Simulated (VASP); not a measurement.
Input of a VASP 6.6.1 run:

File POSCAR:

```
SiO2
1.0
    4.1854060871      0.0000000000      0.0000000000
    0.0000000000      4.1854060871      0.0000000000
    0.0000000000      0.0000000000      2.6687449852
Si O
2 4
Direct
    0.5000000000      0.5000000000      0.4906323009
    0.0000000000      0.0000000000     -0.0093676991
    0.6938852015      0.6938852015      0.0000000000
    0.1938852015      0.8061147985      0.5000000000
    0.3061147985      0.3061147985      0.0000000000
    0.8061147985      0.1938852015      0.5000000000
```

The input INCAR.step1:

```
ALGO = Normal
EDIFF = 1E-4
ENCUT = 520
GGA = PE
ISMEAR = 0
LASPH = True
LCHARG = False
LREAL = False
LWAVE = True
NBANDS = 25
NELM = 60
PREC = Accurate
SIGMA = 0.05
```

Contents of INCAR.step2:

```
ALGO = Normal
EDIFF = 1E-6
ENCUT = 520
ISIF = 2
ISMEAR = 0
ISTART = 1
LASPH = True
LCHARG = False
LMIXTAU = True
LREAL = False
LWAVE = False
METAGGA = R2SCAN
NBANDS = 25
NELM = 60
PREC = Accurate
SIGMA = 0.05
```

Contents of KPOINTS:

```
k-points
0
Gamma
  6 6 8
```

Potentials or basis: VASP PAW PBE potentials, release 64 (Si, O).

Command:

```sh
$ cat potpaw_PBE.64/Si/POTCAR potpaw_PBE.64/O/POTCAR > POTCAR
$ cp INCAR.step1 INCAR
$ mpirun -np 1 vasp_std > vasp.out
$ cp INCAR.step2 INCAR
$ mpirun -np 1 vasp_std > vasp.out
```

(1) Estimate the largest force.

(2) Predict the pressure.

## Answers

(1) 0.603 eV/Å.

(2) 0.6 GPa.

Caveat: the cell differs from its parent crystal (all Si atoms moved +0.025 Å, as atom 1 towards its neighbour atom 1 (Si) at 2.669 Å); the PAW data sets were made with another functional, which shifts forces and pressure a little.

Timing: the r2SCAN single point behind this (6 atoms in its input) took 1.8 min of wall time on one MPI rank of AMD EPYC 9R45 (Zen 5). The host was shared, so the time is rough.
